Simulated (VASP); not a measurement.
# InSb3 (I4/mmm) in VASP: further runs

Runs on InSb3. Level: PBE+D3(BJ). Tasks: single point.

All numbers are computed with VASP 6.6.1; they aren't measurements. Logs are shortened: lines on timing, memory, paths and dates and some standing lists are left out, and cuts for length are marked.

## 1. The cell of the first run

Symmetry: I4/mmm, No. 139, tetragonal system. Conventional cell: a = 5.272 Å, b = 5.272 Å, c = 7.008 Å, α = 90.00°, β = 90.00°, γ = 90.00°. In (site symmetry 4/mmm) has 14 Sb at 3.17 to 3.73 Å within 4.2 Å. Sb (site symmetry -4m2) has 4 In at 3.17 Å and 10 Sb at 3.17 to 3.73 Å within 4.2 Å. Sb (site symmetry 4/mmm) has 8 Sb at 3.17 Å and 6 In at 3.50 to 3.73 Å within 4.2 Å.

## 2. Single point, PBE+D3(BJ) (strain -0.0600 x Voigt [0, 0, 1, 0, 0, 0])

INCAR

```
PREC     = Accurate       # precision mode
ENCUT    = 520            # plane-wave cutoff, eV
EDIFF    = 1E-7           # SCF threshold, eV
ISMEAR   = 0              # smearing method
SIGMA    = 0.15           # smearing width, eV
LREAL    = False          # projectors in reciprocal space
LASPH    = True           # aspherical terms in the spheres
NELM     = 60             # most SCF steps
ALGO     = Normal         # electronic algorithm
ISIF     = 2              # what is computed and relaxed
LWAVE    = False          # write WAVECAR
LCHARG   = False          # write CHGCAR
GGA      = PE             # functional
IVDW     = 12             # dispersion correction
NBANDS   = 22             # bands
```

KPOINTS

```
Automatic mesh
0
Gamma
  12 12 12
```

POSCAR

```
InSb3
1.0
    0.0000000000      3.7279225306      3.5042471788
    3.7279225306      0.0000000000      3.5042471788
    3.7279225306      3.7279225306      0.0000000000
In Sb
1 3
Direct
    0.0000000000      0.0000000000      0.0000000000
    0.2500000000      0.2500000000      0.2500000000
    0.7500000000      0.7500000000      0.7500000000
    0.5000000000      0.5000000000      0.5000000000
```

Potentials or basis: VASP PAW PBE potentials, release 64 (In_d, Sb).

Started as:

```console
$ cat potpaw_PBE.64/In_d/POTCAR potpaw_PBE.64/Sb/POTCAR > POTCAR
$ mpirun -np 1 vasp_std > vasp.out
```

OUTCAR:

```text
PREC = Accurate
   ENCUT = 520
   EDIFF = 1E-7
   ISMEAR = 0
   LREAL = False
   LASPH = True
   NELM = 60
   ISIF = 2
   GGA = PE
   IVDW = 12
 IVDW          = 12

 ion  position               nearest neighbor table
   1  0.000  0.000  0.000-   3 3.17   3 3.17   3 3.17   2 3.17   2 3.17   2 3.17   3 3.17   2 3.17
                             4 3.50   4 3.50   4 3.73   4 3.73   4 3.73   4 3.73
   2  0.250  0.250  0.250-   1 3.17   1 3.17   1 3.17   4 3.17   4 3.17   4 3.17   4 3.17   1 3.17
                             3 3.50   3 3.50   3 3.73   3 3.73   3 3.73   3 3.73
   3  0.750  0.750  0.750-   4 3.17   4 3.17   4 3.17   1 3.17   1 3.17   1 3.17   4 3.17   1 3.17
                             2 3.50   2 3.50   2 3.73   2 3.73   2 3.73   2 3.73
   4  0.500  0.500  0.500-   2 3.17   2 3.17   2 3.17   3 3.17   3 3.17   3 3.17   3 3.17   2 3.17
                             1 3.50   1 3.50   1 3.73   1 3.73   1 3.73   1 3.73

  LATTYP: Found a body centered tetragonal cell.
 ALAT       =     5.2720786023
 C/A-ratio  =     1.3293607486

  Lattice vectors:

 A1 = (   0.0000000000,  -3.7279225306,  -3.5042471788)
 A2 = (   0.0000000000,   3.7279225306,  -3.5042471788)
 A3 = (   3.7279225306,   0.0000000000,   3.5042471788)

Analysis of symmetry for initial positions (statically):
=====================================================================
 Subroutine PRICEL returns:
 Original cell was already a primitive cell.

 Routine SETGRP: Setting up the symmetry group for a
 body centered tetragonal supercell.

 Subroutine GETGRP returns: Found 16 space group operations
 (whereof 16 operations were pure point group operations)
 out of a pool of 16 trial point group operations.

The static configuration has the point symmetry D_4h.

Analysis of symmetry for dynamics (positions and initial velocities):
=====================================================================
 Subroutine PRICEL returns:
 Original cell was already a primitive cell.

 Routine SETGRP: Setting up the symmetry group for a
 body centered tetragonal supercell.

 Subroutine GETGRP returns: Found 16 space group operations
 (whereof 16 operations were pure point group operations)
 out of a pool of 16 trial point group operations.

The dynamic configuration has the point symmetry D_4h.

 Subroutine INISYM returns: Found 16 space group operations
 (whereof 16 operations are pure point group operations),
 and found     1 'primitive' translations

----------------------------------------------------------------------------------------

                                     Primitive cell

  volume of cell :      97.3999

  direct lattice vectors                    reciprocal lattice vectors
     0.000000000  3.727922531  3.504247179    -0.134122959  0.134122959  0.142683999
     3.727922531  0.000000000  3.504247179     0.134122959 -0.134122959  0.142683999
     3.727922531  3.727922531  0.000000000     0.134122959  0.134122959 -0.142683999

  length of vectors
     5.116361469  5.116361469  5.272078602     0.237353449  0.237353449  0.237353449

  position of ions in fractional coordinates (direct lattice)
     0.000000000  0.000000000  0.000000000
     0.250000000  0.250000000  0.250000000
     0.750000000  0.750000000  0.750000000
     0.500000000  0.500000000  0.500000000

  ion indices of the primitive-cell ions
   primitive index   ion index
                 1           1
                 2           2
                 3           3
                 4           4

----------------------------------------------------------------------------------------

 KPOINTS: Automatic mesh

Automatic generation of k-mesh.
 Grid dimensions read from file:
 generate k-points for:   12   12   12

 Generating k-lattice:

  Cartesian coordinates                     Fractional coordinates (reciprocal lattice)
    -0.011176913  0.011176913  0.011890333     0.083333333  0.000000000  0.000000000
     0.011176913 -0.011176913  0.011890333     0.000000000  0.083333333  0.000000000
     0.011176913  0.011176913 -0.011890333    -0.000000000 -0.000000000  0.083333333

  Length of vectors
     0.019779454  0.019779454  0.019779454

  Shift w.r.t. Gamma in fractional coordinates (k-lattice)
     0.000000000  0.000000000  0.000000000

 Subroutine IBZKPT returns following result:
 ===========================================

 Found    163 irreducible k-points:

 Following reciprocal coordinates:
            Coordinates               Weight
  0.000000  0.000000  0.000000      1.000000
  0.083333  0.000000  0.000000      8.000000
  0.166667  0.000000  0.000000      8.000000
  0.250000  0.000000  0.000000      8.000000
  0.333333  0.000000  0.000000      8.000000
  0.416667  0.000000  0.000000      8.000000
[... 16 lines left out ...]
  0.500000  0.166667  0.000000      8.000000
 -0.416667  0.166667  0.000000      8.000000
 [... further k-points ...]
   k-points           NKPTS =    163   k-points in BZ     NKDIM =    163   number of bands    NBANDS=     22
   number of dos      NEDOS =    301   number of ions     NIONS =      4
   total plane-waves  NPLWV =  64000
   dimension x,y,z NGX =    40 NGY =   40 NGZ =   40
   dimension x,y,z NGXF=    80 NGYF=   80 NGZF=   80
   ions per type =               1   3
   NGX,Y,Z   is equivalent  to a cutoff of  13.00, 13.00, 12.61 a.u.
   NGXF,Y,Z  is equivalent  to a cutoff of  25.99, 25.99, 25.23 a.u.
 SYSTEM =  unknown system
   PREC   = accura    normal or accurate (medium, high low for compatibility)
   ISTART =      0    job   : 0-new  1-cont  2-samecut
   ICHARG =      2    charge: 1-file 2-atom 10-const
   ISPIN  =      1    spin polarized calculation?
   LNONCOLLINEAR =      F non collinear calculations
   LSORBIT =      F    spin-orbit coupling
   LASPH  =      T    aspherical Exc in radial PAW
   ENCUT  =  520.0 eV  38.22 Ry    6.18 a.u.   9.51  9.51  9.80*2*pi/ulx,y,z
   NELM   =     60;   NELMIN=  2; NELMDL= -5     # of ELM steps
   EDIFF  = 0.1E-06   stopping-criterion for ELM
   LREAL  =      F    real-space projection
   EDIFFG = 0.1E-05   stopping-criterion for IOM
   NSW    =      0    number of steps for IOM
   IBRION =     -1    ionic relax: 0-MD 1-quasi-New 2-CG
   NFREE  =      0    steps in history (QN), initial steepest desc. (CG)
   ISIF   =      2    stress and relaxation
   ISYM   =      2    0-nonsym 1-usesym 2-fastsym
   POTIM  = 0.5000    time-step for ionic-motion
   TEBEG  =    0.0;   TEEND  =   0.0 temperature during run
   PSTRESS=    0.0 pullay stress
   NELECT =      28.0000    total number of electrons
   NUPDOWN=      -1.0000    fix difference up-down
   EMIN   =  10.00;   EMAX   =-10.00  energy-range for DOS
   EFERMI =   0.00;   METHOD = LEGACY
   ISMEAR =     0;   SIGMA  =   0.15  broadening in eV -4-tet -1-fermi 0-gaus
   EFERMI_NEDOS =   21; number of points for ismear=-14 and -15
   IALGO  =     38    algorithm
   IMIX   =      4    mixing-type and parameters
     AMIX     =   0.40;   BMIX     =  1.00
     AMIX_MAG =   1.60;   BMIX_MAG =  1.00
  volume/ion in A,a.u.               =      24.35       164.32
  Fermi-wavevector in a.u.,A,eV,Ry     =   1.080458  2.041770 15.883307  1.167390
  Thomas-Fermi vector in A             =   2.216450
   LORBIT       =      0    0 simple, 1 ext, 2 COOP (PROOUT), +10 PAW based schemes
   GGA     = PE    functional components
   LHFCALC =     F    Hartree Fock is set to
   AEXX    =    0.0000 exact exchange contribution
   IVDW    =    12    specifies the selected vdW correction
   LEPSILON=     F    determine dielectric tensor
   LRPA    =     F    only Hartree local field effects (RPA)
 non-spin polarized calculation
 Gauss-broadening in eV      SIGMA  =   0.15
  energy-cutoff  :      520.00
  volume of cell :       97.40
 maximum number of plane-waves:      2648
 NGX is ok and might be reduce to    40

 number of electron      28.0000001 magnetization

 Free energy of the ion-electron system (eV)
  ---------------------------------------------------
  ext. energy  EPLUGINS =         0.00000000
  ---------------------------------------------------
  free energy    TOTEN  =       -14.02932595 eV

  energy without entropy =      -14.00830263  energy(sigma->0) =      -14.01881429

 E-fermi :   9.4517     XC(G=0): -10.6577

 val. band max:        9.4414327355   @ k =  -0.4167   0.0000   0.3333
 cond. band min:       9.4551035916   @ k =   0.3333   0.0833   0.2500
 fundamental gap:      0.0136708561
 Fermi energy:         9.4516535307

 k-point     1 :       0.0000    0.0000    0.0000
  band No.  band energies     occupation
      1      -5.1576      2.00000
      2      -5.1576      2.00000
      3      -5.1534      2.00000
      4      -5.1171      2.00000
      5      -5.1040      2.00000
      6      -3.6364      2.00000
[... 14 lines left out ...]
     21      16.9593      0.00000
     22      16.9593      0.00000

 k-point     2 :       0.0833    0.0000    0.0000
  band No.  band energies     occupation
      1      -5.1585      2.00000
      2      -5.1569      2.00000
      3      -5.1533      2.00000
      4      -5.1175      2.00000
      5      -5.1041      2.00000
      6      -3.5785      2.00000
[... 14 lines left out ...]
     21      16.4308      0.00000
     22      16.8723      0.00000

 k-point     3 :       0.1667    0.0000    0.0000
  band No.  band energies     occupation
      1      -5.1626      2.00000
      2      -5.1550      2.00000
      3      -5.1521      2.00000
      4      -5.1184      2.00000
      5      -5.1044      2.00000
      6      -3.4048      2.00000
[... 14 lines left out ...]
     21      15.2332      0.00000
     22      16.4795      0.00000
[... 476 lines left out ...]
 k-point    23 :       0.5000    0.1667    0.0000
  band No.  band energies     occupation
      1      -5.1810      2.00000
      2      -5.1514      2.00000
      3      -5.1453      2.00000
      4      -5.1280      2.00000
      5      -5.1031      2.00000
      6      -1.8422      2.00000
[... 14 lines left out ...]
     21      15.5525      0.00000
     22      16.1883      0.00000

 k-point    24 :      -0.4167    0.1667    0.0000
  band No.  band energies     occupation
      1      -5.1790      2.00000
      2      -5.1531      2.00000
      3      -5.1455      2.00000
      4      -5.1265      2.00000
      5      -5.1044      2.00000
      6      -1.8046      2.00000
[... 14 lines left out ...]
     21      15.4897      0.00000
     22      17.4840      0.00000

 [... further k-points ...]

------------------------ aborting loop because EDIFF is reached ----------------------------------------

 Edisp (eV)   -2.08087

 E8    (eV) :    -0.9751

  FORCE on cell =-STRESS in cart. coord.  units (eV):
  Direction    XX          YY          ZZ          XY          YZ          ZX
  --------------------------------------------------------------------------------------
  -------------------------------------------------------------------------------------
  Total       2.57720     2.57720     3.28922     0.00000    -0.00000    -0.00000
  in kB      42.39356    42.39356    54.10600     0.00000    -0.00000    -0.00000
  external pressure =       46.30 kB  Pullay stress =        0.00 kB

 VOLUME and BASIS-vectors are now :
 -----------------------------------------------------------------------------
  energy-cutoff  :      520.00
  volume of cell :       97.40
      direct lattice vectors                 reciprocal lattice vectors
     0.000000000  3.727922531  3.504247179    -0.134122959  0.134122959  0.142683999
     3.727922531  0.000000000  3.504247179     0.134122959 -0.134122959  0.142683999
     3.727922531  3.727922531  0.000000000     0.134122959  0.134122959 -0.142683999

 POSITION                                       TOTAL-FORCE (eV/Angst)
 -----------------------------------------------------------------------------------
      0.00000      0.00000      0.00000         0.000000     -0.000000      0.000000
      1.86396      1.86396      1.75212        -0.000000      0.000000     -0.000000
      5.59188      5.59188      5.25637        -0.000000     -0.000000      0.000000
      3.72792      3.72792      3.50425         0.000000     -0.000000      0.000000
 -----------------------------------------------------------------------------------
    total drift:                               -0.000000      0.000000      0.000000

  FREE ENERGIE OF THE ION-ELECTRON SYSTEM (eV)
  ---------------------------------------------------
  free  energy   TOTEN  =       -16.1101976644 eV

  energy  without entropy=      -16.0891743488  energy(sigma->0) =      -16.09968601
```

Run time: 5 min. Hardware: 1 thread of Intel Xeon Platinum 8259CL at 2.50GHz (Skylake/Cascade Lake), shared host; peak memory 0.49 GiB.

What came out:

```
Free energy                : -16.1102 eV
Pressure                   : 4.6 GPa
Band gap on the k mesh     : zero (bands 14 and 15 overlap by 3.79 eV)
Dispersion energy per atom : -0.520 eV
```

Levels at points of the mesh, in eV from the Fermi level:
| k point | band 10 | band 11 | band 12 | band 13 | band 14 | band 15 | band 16 | band 17 | band 18 | band 19 |
| --- | --- | --- | --- | --- | --- | --- | --- | --- | --- | --- |
| (0.00, 0.00, 0.00) | -2.77 | -2.77 | -2.68 | -2.64 | -2.64 | -1.91 | -1.06 | -1.06 | -0.24 | 3.07 |
| (0.50, 0.00, 0.00) | -3.97 | -3.59 | -3.11 | -2.83 | 0.02 | 0.19 | 1.88 | 2.45 | 2.88 | 3.43 |
| (0.50, 0.50, 0.00) | -5.82 | -5.82 | 0.44 | 0.95 | 0.95 | 1.31 | 1.94 | 1.94 | 2.60 | 5.03 |
| (0.50, 0.00, 0.50) | -5.70 | -5.60 | 0.62 | 0.81 | 1.52 | 1.75 | 1.82 | 1.88 | 2.57 | 4.30 |

Caveat: the cell differs from its parent crystal (strain -0.0600 x Voigt [0, 0, 1, 0, 0, 0]); the cell stands under pressure; spin-orbit coupling is left out, which moves the levels of the heavy elements.

(Part 1 of 2 ends here.)
